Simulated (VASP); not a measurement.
Zr2Pd2Se, 10 atoms in the cell. The structure is tetragonal, space group P4/nmm (No. 129). Conventional cell: a = 4.082 Å, b = 4.082 Å, c = 12.784 Å, α = 90.00°, β = 90.00°, γ = 90.00°. Zr (site symmetry -4m2) has 4 Pd at 2.84 Å and 4 Zr at 2.89 Å and 4 Se at 3.02 Å within 3.7 Å. Zr (site symmetry 4mm) has 5 Pd at 2.62 to 2.72 Å within 3.5 Å. Within 3.6 Å of Pd (site symmetry -4m2) lie 4 Zr at 2.72 Å and 4 Pd at 2.89 Å. Within 3.5 Å of Pd (site symmetry 4mm) lie 5 Zr at 2.62 to 2.84 Å and 4 Se at 2.90 Å. Se (site symmetry 4mm) has 4 Pd at 2.90 Å and 8 Zr at 3.02 to 3.73 Å within 3.8 Å. The cell was generated, and may not be a known phase.

| Item | Value |
| --- | --- |
| Program | VASP 6.6.1 |
| Task | single point |
| Functional | PBE |
| Potentials or basis | VASP PAW PBE potentials, release 64 (Zr_sv, Pd, Se) |
| Cutoff | 520 eV |
| k mesh | 8 × 8 × 4 |
| Occupations | gaussian, width 0.1 eV |
| Spin | no spin polarisation |
| Dipole correction | no |
| Further INCAR settings | ALGO = Normal; EDIFF = 1e-07; NBANDS = 61 |

Potentials or basis: VASP PAW PBE potentials, release 64 (Zr_sv, Pd, Se).

Launch:

```console
$ cat potpaw_PBE.64/Zr_sv/POTCAR potpaw_PBE.64/Pd/POTCAR potpaw_PBE.64/Se/POTCAR > POTCAR
$ mpirun -np 1 vasp_std > vasp.out
```

Hardware: 1 thread of Intel(R) Xeon(R) Platinum 8259CL CPU @ 2.50GHz (Skylake/Cascade Lake) (shared host).

Question: Estimate the wall time of this run.

Answer: Run time: 13 min on 1 thread of Intel(R) Xeon(R) Platinum 8259CL CPU @ 2.50GHz (Skylake/Cascade Lake), on a shared host, peak memory 0.59 GiB. Counts: scf iterations 20, k points 45.
